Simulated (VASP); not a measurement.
ZnCdSe2: single point with PBEsol

Crystal: ZnCdSe2.

```
Zn Cd Se
1.0
     4.30222    0.00000    0.00000
    -2.15111    3.72584    0.00000
     0.00000    0.00000   13.19775
Zn Cd Se
2 2 4
Direct
  0.33333 0.66667 0.00022
  0.66667 0.33333 0.23249
  0.33333 0.66667 0.46476
  0.66667 0.33333 0.73249
  0.33333 0.66667 0.17398
  0.33333 0.66667 0.66505
  0.66667 0.33333 0.40625
  0.66667 0.33333 0.93278
```

| Quantity | Value |
| --- | --- |
| Program | VASP 6.6.1 |
| Task | single point |
| Functional | PBEsol |
| Potentials or basis | VASP PAW PBE potentials, release 64 (Zn, Cd, Se) |
| Cutoff | 400 eV |
| k mesh | 6 × 6 × 2 |
| Occupations | fermi-dirac, width 0.05 eV |
| Spin | no spin polarisation |
| Dipole correction | no |
| Further INCAR settings | ALGO = Normal; EDIFF = 1e-06; NBANDS = 46 |

```json
{
  "Pressure": "-1.4 GPa",
  "Largest force": "1.560 eV/Å",
  "Band gap on the k mesh": "0.65 eV"
}
```

Forces on the atoms (eV/Å):
```
Zn   0.000  0.000 -1.560
Zn   0.000  0.000 -1.259
Cd   0.000  0.000  0.464
Cd   0.000  0.000  0.182
Se   0.000  0.000  1.133
Se   0.000  0.000 -0.104
Se   0.000  0.000  0.697
Se   0.000  0.000  0.447
```

Stress tensor (GPa, compression positive):
```
-3.57  0.00  0.00
 0.00 -3.57  0.00
 0.00  0.00  2.88
```

Levels at points of the mesh, in eV from the valence-band top:
```tsv
k point	band 34	band 35	band 36	band 37	band 38	band 39
(0.00, 0.00, 0.00)	-0.08	0.00	0.00	0.65	1.53	2.29
(0.50, 0.00, 0.00)	-1.31	-1.15	-0.65	2.57	2.81	3.00
(0.00, 0.00, 0.50)	-0.29	-0.06	-0.06	1.56	1.71	1.85
(0.50, 0.00, 0.50)	-1.10	-0.94	-0.76	2.55	2.70	2.83
```

Run time: 63 s on 1 thread of AMD EPYC 9R45 96-Core Processor (Zen 5), with other jobs on the host, peak memory 0.26 GiB.

Caveat: the stress differs along the axes, from -4 to 3 GPa; semilocal functionals underestimate gaps, and a narrow one can read as zero; the PAW data sets were made with another functional, which shifts forces and pressure a little.
